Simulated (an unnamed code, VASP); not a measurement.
**Two plane-wave programs on BaTiO3**

INCAR

```
PREC     = Accurate       # precision mode
ENCUT    = 520            # plane-wave cutoff, eV
EDIFF    = 1E-6           # SCF threshold, eV
ISMEAR   = -1             # smearing method
SIGMA    = 0.05           # smearing width, eV
LREAL    = F              # projectors in reciprocal space
LASPH    = T              # aspherical terms in the spheres
NELM     = 60             # most SCF steps
ALGO     = Normal         # electronic algorithm
ISIF     = 2              # what is computed and relaxed
LWAVE    = F              # write WAVECAR
LCHARG   = F              # write CHGCAR
GGA      = PE             # functional
NBANDS   = 28             # bands
```

Contents of KPOINTS:

```
regular mesh
0
Gamma
  4 4 4
```

POSCAR

```
BaTiO3
1.0
    3.9855000000      0.0000000000      0.0000000000
    0.0000000000      2.8369000000      2.8451500000
    0.0000000000     -2.8369000000      2.8451500000
Ba Ti O
1 1 3
Direct
    0.0000000000      0.0000000000      0.0000000000
    0.5000000000      0.5124000000      0.5124000000
    0.5000000000      0.9918400000      0.5052400000
    0.5000000000      0.5052400000      0.9918400000
    0.0000000000      0.4874000000      0.4874000000
```

File input.yaml:

```yaml
crystal:
  lattice:
    - [3.9855, 0.0, 0.0]
    - [0.0, 2.8369, 2.84515]
    - [0.0, -2.8369, 2.84515]
  atoms:
    - { symbol: Ba, position: [0.0, 0.0, 0.0] }
    - { symbol: Ti, position: [0.5, 0.5124, 0.5124] }
    - { symbol: O, position: [0.5, 0.99184, 0.50524] }
    - { symbol: O, position: [0.5, 0.50524, 0.99184] }
    - { symbol: O, position: [0.0, 0.4874, 0.4874] }
hamiltonian:
  xc: pbe
  pseudopotentials: { kind: paw }
kpoints:
  mp_grid: { grid: [4, 4, 4] }
scf:
  occupations: { method: fermi_dirac, width: 0.05 }
output:
  forces: true
  stress: true
  eigenvalues: true
```

Alike in both runs: task single point; functional PBE; k mesh 4 × 4 × 4; occupations fermi-dirac, width 0.05 eV; no spin polarisation.

```csv
,VASP,unnamed code
version,VASP 6.6.1,unnamed code
potentials or method,"VASP PAW PBE potentials, release 64 (Ba_sv, Ti_sv, O)",unnamed-code PAW
plane-wave cutoff (eV),520,420
valence electrons in the cell,40,40
```

The unnamed code gave:

* gap on the k mesh at the Fermi level (eV): 1.90
* least direct gap on the mesh (eV): 2.07
* pressure (GPa): 2.3
* traceless stress, the component that is largest in VASP (GPa): -0.37
* rms of the force components (eV/Å): 0.141

Question: What did VASP give for the same quantities?

Answer: gap on the k mesh at the Fermi level (eV): 1.84; least direct gap on the mesh (eV): 2.05; pressure (GPa): 4.1; traceless stress, the component that is largest in VASP (GPa): -0.37; rms of the force components (eV/Å): 0.135.

Atom by atom the forces differ by 0.014 eV/Å (rms over components). The functional is the same, so the differences come from potentials, cutoffs and numerics.

Spin-orbit coupling is off throughout.

Cost of the runs:

- unnamed code: 2.1 s of wall time on 2 threads of an Arm Neoverse V1, started by `dft run input.yaml --threads 2 --pin off --max-ram 5632MiB --backend cpu --events-out ev --progress --plain --runs-dir out`.

Each run was timed once on a shared host, so it is rough. A run may also have computed things that aren't shown. The unnamed code was a development build.
